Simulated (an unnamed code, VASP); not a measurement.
**Ga2Sb2CO: VASP beside the unnamed code**

The input INCAR:

```
SYSTEM = Ga2Sb2CO
PREC = Accurate
ENCUT = 520
EDIFF = 1E-6
ISMEAR = 0
SIGMA = 0.1
LREAL = .FALSE.
LASPH = .TRUE.
NELM = 80
ALGO = Normal
ISIF = 2
LWAVE = .FALSE.
LCHARG = .FALSE.
LDIPOL = .TRUE.
IDIPOL = 3
DIPOL = 0.5 0.5 0.352
GGA = PE
IVDW = 12
NBANDS = 32
```

KPOINTS

```
Automatic mesh
0
G
  6 6 1
  0 0 0
```

The input POSCAR:

```
Ga2Sb2CO
1.0
    4.3343814647      0.0000000000      0.0000000000
   -2.1671907324      3.7536844581      0.0000000000
    0.0000000000      0.0000000000     23.6197422994
Sb Ga O C
2 2 1 1
Direct
    0.0000000000      0.0000000000      0.1693498578
    0.3333333333      0.6666666667      0.3259656336
    0.3333333333      0.6666666667      0.2068080104
    0.6666666667      0.3333333333      0.3585874135
    0.8888888889      0.4444444444      0.5025347927
    0.8888888889      0.4444444444      0.5512228768
```

Input for the unnamed code:

```yaml
crystal:
  lattice:
    - [4.3343814647, 0.0, 0.0]
    - [-2.1671907324, 3.7536844581, 0.0]
    - [0.0, 0.0, 23.6197422994]
  atoms:
    - { symbol: Sb, position: [0.0, 0.0, 0.1693498578] }
    - { symbol: Ga, position: [0.3333333333, 0.6666666667, 0.2068080104] }
    - { symbol: Sb, position: [0.3333333333, 0.6666666667, 0.3259656336] }
    - { symbol: Ga, position: [0.6666666667, 0.3333333333, 0.3585874135] }
    - { symbol: O, position: [0.8888888889, 0.4444444444, 0.5025347927] }
    - { symbol: C, position: [0.8888888889, 0.4444444444, 0.5512228768] }
basis:
  ecutwfc: 420
kpoints:
  mp_grid: { grid: [6, 6, 1] }
hamiltonian:
  xc: pbe
  pseudopotentials: { kind: paw, paw: { folder: soft_1 } }
  dispersion: d3bj
scf:
  occupations: { method: gaussian, width: 0.1 }
output:
  forces: true
  eigenvalues: true
efield:
  axis: 3
  dipole_correction: true
  ramp_width: 0.04
```

Alike in both runs: task single point; functional PBE; dispersion D3(BJ); k mesh 6 × 6 × 1; occupations gaussian, width 0.1 eV; no spin polarisation.

|  | VASP | unnamed code |
| --- | --- | --- |
| version | VASP 6.6.1 | unnamed code |
| potentials or method | VASP PAW PBE potentials, release 64 (Sb, Ga_d, O, C) | scalar-relativistic, plane waves, PAW |
| plane-wave cutoff (eV) | 520 | 420 |
| valence electrons in the cell | 46 | 66 |

```csv
,VASP,unnamed code,unnamed code less VASP
gap on the k mesh at the Fermi level (eV),0.05,0.05,-0.005
least direct gap on the mesh (eV),0.12,0.12,+0.005
rms of the force components (eV/Å),0.240,0.508,+0.2680
```

One of these differences is far larger than is usual between the two programs; its cause wasn't traced. VASP's potentials hold 46 valence electrons a cell and the unnamed code's 66, so a difference there can come from the potentials and not from the codes.

Spin-orbit coupling is off throughout. Noted on VASP's run: the standard files for N, O and F lose accuracy on very short bonds.

Time and hardware:

|  | VASP | unnamed code |
| --- | --- | --- |
| wall time | not given | 23 s |
| run on | 1 core | 1 thread |
| processor | Intel Xeon 6975P-C (Granite Rapids) | Arm Neoverse V1 |
| launch command | `mpirun -np 1 vasp_std > vasp.out` | `dft run input.yaml --threads 1 --pin off --max-ram 3072MiB --backend cpu --events-out ev --progress --plain --runs-dir out` |

Each run was timed once on a shared host, so it is rough. A run may also have computed things that aren't shown. The unnamed code was a development build.
